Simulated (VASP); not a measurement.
# Fe (P6_3/mmc) in VASP: notebook

Runs on Fe. Level: PBEsol. Tasks: single point.

Program: VASP 6.6.1. These are calculated values, not measurements. Logs are shortened: lines on timing, memory, paths and dates and some standing lists are left out, and cuts for length are marked.

**1. The cell of the first run**

The structure is hexagonal, space group P6_3/mmc (No. 194). Conventional cell: a = 2.384 Å, b = 2.384 Å, c = 3.764 Å, α = 90.00°, β = 90.00°, γ = 120.00°. Within 3.1 Å of Fe (site symmetry -6m2) lie 12 Fe at 2.33 to 2.38 Å.

**2. Single point, PBEsol (volume scaled by 0.94)**

INCAR reads:

```
SYSTEM = Fe
PREC = Accurate
ENCUT = 520
EDIFF = 1E-6
ISMEAR = -1
SIGMA = 0.08
LREAL = .False.
LASPH = .True.
NELM = 80
ALGO = Normal
ISIF = 2
LWAVE = .False.
LCHARG = .False.
GGA = PS
NBANDS = 15
```

KPOINTS reads:

```
regular mesh
0
Gamma
  17 17 10
  0 0 0
```

POSCAR reads:

```
Fe
1.0
    2.3844669570      0.0000000000      0.0000000000
   -1.1922334785      2.0650089592      0.0000000000
    0.0000000000      0.0000000000      3.7635056374
Fe
2
Direct
    0.3333333333      0.6666666667      0.2500000000
    0.6666666667      0.3333333333      0.7500000000
```

Potentials or basis: VASP PAW PBE potentials, release 64 (Fe).

Launch:

```bash
$ cat potpaw_PBE.64/Fe/POTCAR > POTCAR
$ mpirun -np 1 vasp_std > vasp.out
```

OUTCAR:

```text
SYSTEM = Fe
   PREC = Accurate
   ENCUT = 520
   EDIFF = 1E-6
   ISMEAR = -1
   LREAL = .False.
   LASPH = .True.
   NELM = 80
   ISIF = 2
   GGA = PS

 ion  position               nearest neighbor table
   1  0.333  0.667  0.250-   2 2.33   2 2.33   2 2.33   2 2.33   2 2.33   2 2.33
   2  0.667  0.333  0.750-   1 2.33   1 2.33   1 2.33   1 2.33   1 2.33   1 2.33

  LATTYP: Found a hexagonal cell.
 ALAT       =     2.3844669570
 C/A-ratio  =     1.5783425417

  Lattice vectors:

 A1 = (   2.3844669570,   0.0000000000,   0.0000000000)
 A2 = (  -1.1922334785,   2.0650089592,   0.0000000000)
 A3 = (   0.0000000000,   0.0000000000,   3.7635056374)

Analysis of symmetry for initial positions (statically):
=====================================================================
 Subroutine PRICEL returns:
 Original cell was already a primitive cell.

 Routine SETGRP: Setting up the symmetry group for a
 hexagonal supercell.

 Subroutine GETGRP returns: Found 24 space group operations
 (whereof 12 operations were pure point group operations)
 out of a pool of 24 trial point group operations.

The static configuration has the point symmetry D_3d.
 The point group associated with its full space group is D_6h.

Analysis of symmetry for dynamics (positions and initial velocities):
=====================================================================
 Subroutine PRICEL returns:
 Original cell was already a primitive cell.

 Routine SETGRP: Setting up the symmetry group for a
 hexagonal supercell.

 Subroutine GETGRP returns: Found 24 space group operations
 (whereof 12 operations were pure point group operations)
 out of a pool of 24 trial point group operations.

The dynamic configuration has the point symmetry D_3d.
 The point group associated with its full space group is D_6h.

 Subroutine INISYM returns: Found 24 space group operations
 (whereof 12 operations are pure point group operations),
 and found     1 'primitive' translations

----------------------------------------------------------------------------------------

                                     Primitive cell

  volume of cell :      18.5313

  direct lattice vectors                    reciprocal lattice vectors
     2.384466957  0.000000000  0.000000000     0.419380943  0.242129700  0.000000000
    -1.192233478  2.065008959  0.000000000     0.000000000  0.484259400  0.000000000
     0.000000000  0.000000000  3.763505637     0.000000000  0.000000000  0.265709712

  length of vectors
     2.384466957  2.384466957  3.763505637     0.484259400  0.484259400  0.265709712

  position of ions in fractional coordinates (direct lattice)
     0.333333333  0.666666667  0.250000000
     0.666666667  0.333333333  0.750000000

  ion indices of the primitive-cell ions
   primitive index   ion index
                 1           1
                 2           2

----------------------------------------------------------------------------------------

 KPOINTS: regular mesh

Automatic generation of k-mesh.
 Grid dimensions read from file:
 generate k-points for:   17   17   10

 Generating k-lattice:

  Cartesian coordinates                     Fractional coordinates (reciprocal lattice)
     0.024669467  0.014242924  0.000000000     0.058823529 -0.000000000  0.000000000
     0.000000000  0.028485847  0.000000000     0.000000000  0.058823529  0.000000000
     0.000000000  0.000000000  0.026570971     0.000000000  0.000000000  0.100000000

  Length of vectors
     0.028485847  0.028485847  0.026570971

  Shift w.r.t. Gamma in fractional coordinates (k-lattice)
     0.000000000  0.000000000  0.000000000

 Subroutine IBZKPT returns following result:
 ===========================================

 Found    198 irreducible k-points:

 Following reciprocal coordinates:
            Coordinates               Weight
  0.000000  0.000000  0.000000      1.000000
  0.058824  0.000000  0.000000      6.000000
  0.117647  0.000000  0.000000      6.000000
  0.176471  0.000000  0.000000      6.000000
  0.235294  0.000000  0.000000      6.000000
  0.294118  0.000000  0.000000      6.000000
[... 16 lines left out ...]
  0.411765  0.117647  0.000000     12.000000
  0.176471  0.176471  0.000000      6.000000
 [... further k-points ...]
   k-points           NKPTS =    198   k-points in BZ     NKDIM =    198   number of bands    NBANDS=     15
   number of dos      NEDOS =    301   number of ions     NIONS =      2
   total plane-waves  NPLWV =   9072
   dimension x,y,z NGX =    18 NGY =   18 NGZ =   28
   dimension x,y,z NGXF=    36 NGYF=   36 NGZF=   56
   ions per type =               2
   NGX,Y,Z   is equivalent  to a cutoff of  12.55, 12.55, 12.37 a.u.
   NGXF,Y,Z  is equivalent  to a cutoff of  25.10, 25.10, 24.74 a.u.
 SYSTEM =  Fe
   PREC   = accura    normal or accurate (medium, high low for compatibility)
   ISTART =      0    job   : 0-new  1-cont  2-samecut
   ICHARG =      2    charge: 1-file 2-atom 10-const
   ISPIN  =      1    spin polarized calculation?
   LNONCOLLINEAR =      F non collinear calculations
   LSORBIT =      F    spin-orbit coupling
   LASPH  =      T    aspherical Exc in radial PAW
   ENCUT  =  520.0 eV  38.22 Ry    6.18 a.u.   4.43  4.43  7.00*2*pi/ulx,y,z
   NELM   =     80;   NELMIN=  2; NELMDL= -5     # of ELM steps
   EDIFF  = 0.1E-05   stopping-criterion for ELM
   LREAL  =      F    real-space projection
   EDIFFG = 0.1E-04   stopping-criterion for IOM
   NSW    =      0    number of steps for IOM
   IBRION =     -1    ionic relax: 0-MD 1-quasi-New 2-CG
   NFREE  =      0    steps in history (QN), initial steepest desc. (CG)
   ISIF   =      2    stress and relaxation
   ISYM   =      2    0-nonsym 1-usesym 2-fastsym
   POTIM  = 0.5000    time-step for ionic-motion
   TEBEG  =    0.0;   TEEND  =   0.0 temperature during run
   PSTRESS=    0.0 pullay stress
   NELECT =      16.0000    total number of electrons
   NUPDOWN=      -1.0000    fix difference up-down
   EMIN   =  10.00;   EMAX   =-10.00  energy-range for DOS
   EFERMI =   0.00;   METHOD = LEGACY
   ISMEAR =    -1;   SIGMA  =   0.08  broadening in eV -4-tet -1-fermi 0-gaus
   EFERMI_NEDOS =   21; number of points for ismear=-14 and -15
   IALGO  =     38    algorithm
   IMIX   =      4    mixing-type and parameters
     AMIX     =   0.40;   BMIX     =  1.00
     AMIX_MAG =   1.60;   BMIX_MAG =  1.00
  volume/ion in A,a.u.               =       9.27        62.53
  Fermi-wavevector in a.u.,A,eV,Ry     =   1.558881  2.945857 33.063641  2.430109
  Thomas-Fermi vector in A             =   2.662321
   LORBIT       =      0    0 simple, 1 ext, 2 COOP (PROOUT), +10 PAW based schemes
   GGA     = PS    functional components
   LHFCALC =     F    Hartree Fock is set to
   AEXX    =    0.0000 exact exchange contribution
   IVDW    =     0    specifies the selected vdW correction
   LEPSILON=     F    determine dielectric tensor
   LRPA    =     F    only Hartree local field effects (RPA)
 non-spin polarized calculation
  energy-cutoff  :      520.00
  volume of cell :       18.53
 maximum number of plane-waves:       523
 NGX is ok and might be reduce to    18
   NGX =  9   NGY =  9   NGZ = 13

 number of electron      16.0000000 magnetization

 Free energy of the ion-electron system (eV)
  ---------------------------------------------------
  ext. energy  EPLUGINS =         0.00000000
  ---------------------------------------------------
  free energy    TOTEN  =       -17.82902170 eV

  energy without entropy =      -17.78021962  energy(sigma->0) =      -17.80462066

 E-fermi :   7.8828     XC(G=0): -14.5179

 val. band max:        7.8819697771   @ k =   0.2941   0.0000   0.0000
 cond. band min:       7.8905766729   @ k =   0.1765   0.1176   0.2000
 fundamental gap:      0.0086068958
 Fermi energy:         7.8827755422

 k-point     1 :       0.0000    0.0000    0.0000
  band No.  band energies     occupation
      1      -1.6408      2.00000
      2       2.3107      2.00000
      3       5.9637      2.00000
      4       5.9637      2.00000
      5       6.1301      2.00000
      6       6.5109      2.00000
      7       6.5109      2.00000
      8       6.8994      1.99999
      9       6.8994      1.99999
     10       8.4564      0.00154
     11       8.7015      0.00007
     12       8.7015      0.00007
     13      17.6697      0.00000
     14      30.5075      0.00000
     15      34.5033      0.00000

 k-point     2 :       0.0588    0.0000    0.0000
  band No.  band energies     occupation
      1      -1.5014      2.00000
      2       2.4037      2.00000
      3       5.7543      2.00000
      4       6.0470      2.00000
      5       6.3055      2.00000
      6       6.4687      2.00000
      7       6.5838      2.00000
      8       6.7949      2.00000
      9       6.8405      2.00000
     10       7.5403      1.97272
     11       8.7308      0.00005
     12       9.7940      0.00000
     13      17.6723      0.00000
     14      30.0944      0.00000
     15      33.1790      0.00000

 k-point     3 :       0.1176    0.0000    0.0000
  band No.  band energies     occupation
      1      -1.0926      2.00000
      2       2.6597      2.00000
      3       5.4346      2.00000
      4       6.2313      2.00000
      5       6.2905      2.00000
      6       6.3258      2.00000
      7       6.5824      2.00000
      8       6.6830      2.00000
      9       6.7960      2.00000
     10       7.0112      1.99996
     11       8.8039      0.00002
     12      11.1067      0.00000
     13      17.6841      0.00000
     14      28.5031      0.00000
     15      31.8816      0.00000

 k-point     4 :       0.1765    0.0000    0.0000
  band No.  band energies     occupation
      1      -0.4451      2.00000
      2       2.9997      2.00000
      3       5.1013      2.00000
      4       5.4153      2.00000
      5       6.1751      2.00000
      6       6.4671      2.00000
      7       6.6738      2.00000
      8       6.8067      2.00000
      9       6.9022      1.99999
     10       7.1273      1.99984
     11       8.8927      0.00001
     12      12.5079      0.00000
     13      17.7134      0.00000
     14      26.0912      0.00000
     15      30.3495      0.00000
[... 307 lines left out ...]
 k-point    22 :       0.3529    0.1176    0.0000
  band No.  band energies     occupation
      1       2.8447      2.00000
      2       3.1950      2.00000
      3       3.3125      2.00000
      4       4.9168      2.00000
      5       5.5575      2.00000
      6       6.1774      2.00000
      7       6.5698      2.00000
      8       8.4144      0.00260
      9       8.7851      0.00003
     10       9.0335      0.00000
     11      10.2057      0.00000
     12      15.5228      0.00000
     13      19.0711      0.00000
     14      20.4261      0.00000
     15      22.4964      0.00000

 k-point    23 :       0.4118    0.1176    0.0000
  band No.  band energies     occupation
      1       2.9468      2.00000
      2       3.1654      2.00000
      3       3.1722      2.00000
      4       5.1787      2.00000
      5       5.5369      2.00000
      6       6.0729      2.00000
      7       6.6952      2.00000
      8       8.7607      0.00003
      9       8.8967      0.00001
     10       9.0425      0.00000
     11      11.1763      0.00000
     12      13.9476      0.00000
     13      20.3681      0.00000
     14      21.0468      0.00000
     15      21.9765      0.00000

 k-point    24 :       0.1765    0.1765    0.0000
  band No.  band energies     occupation
      1       1.5590      2.00000
      2       3.7158      2.00000
      3       4.0724      2.00000
      4       4.2555      2.00000
      5       5.6954      2.00000
      6       6.1539      2.00000
      7       6.6067      2.00000
      8       7.3413      1.99770
      9       8.0019      0.36826
     10       8.6148      0.00021
     11       8.9536      0.00000
     12      15.8891      0.00000
     13      18.0004      0.00000
     14      22.2549      0.00000
     15      23.1825      0.00000

 [... further k-points ...]
[... 5 lines left out ...]
  --------------------------------------------------------------------------------------
  -------------------------------------------------------------------------------------
  Total        2.3464235      2.3464235      2.5496259      0.0000000     -0.0000000      0.0000000
  in kB      202.8668834    202.8668834    220.4353416      0.0000000     -0.0000000      0.0000000
  external PRESSURE =     208.7230361 kB  Pullay stress =       0.0000000 kB

 VOLUME and BASIS-vectors are now :
 -----------------------------------------------------------------------------
  energy-cutoff  :      520.00
  volume of cell :       18.53
      direct lattice vectors                 reciprocal lattice vectors
     2.384466957  0.000000000  0.000000000     0.419380943  0.242129700  0.000000000
    -1.192233478  2.065008959  0.000000000     0.000000000  0.484259400  0.000000000
     0.000000000  0.000000000  3.763505637     0.000000000  0.000000000  0.265709712

 POSITION                                       TOTAL-FORCE (eV/Angst)
 -----------------------------------------------------------------------------------
     -0.00000      1.37667      0.94088         0.000000     -0.000000      0.000000
      1.19223      0.68834      2.82263        -0.000000      0.000000      0.000000
 -----------------------------------------------------------------------------------
    total drift:                                0.000000     -0.000000     -0.000000

  FREE ENERGIE OF THE ION-ELECTRON SYSTEM (eV)
  ---------------------------------------------------
  free  energy   TOTEN  =       -17.8290216982 eV

  energy  without entropy=      -17.7802196167  energy(sigma->0) =      -17.80462066
```

Run time: 25 s. Hardware: 1 thread of AMD EPYC 9R14 (Zen 4), shared host; peak memory 0.13 GiB.

What came out:

* Free energy: -17.8290 eV
* Pressure: 20.9 GPa
* Band gap on the k mesh: zero (band 8 reaches 8.84 eV, above the bottom of band 9 at 6.74 eV)

Levels at points of the mesh, in eV from the Fermi level:
| k point | band 5 | band 6 | band 7 | band 8 | band 9 | band 10 | band 11 | band 12 |
| --- | --- | --- | --- | --- | --- | --- | --- | --- |
| (0.00, 0.00, 0.00) | -1.75 | -1.37 | -1.37 | -0.98 | -0.98 | 0.57 | 0.82 | 0.82 |
| (0.00, 0.00, 0.50) | -2.05 | -2.05 | -2.05 | -2.05 | 0.37 | 0.37 | 0.37 | 0.37 |

Caveat: the PAW data sets were made with another functional, which shifts forces and pressure a little; the run has no spin polarisation.

[end of part 1 of 2]
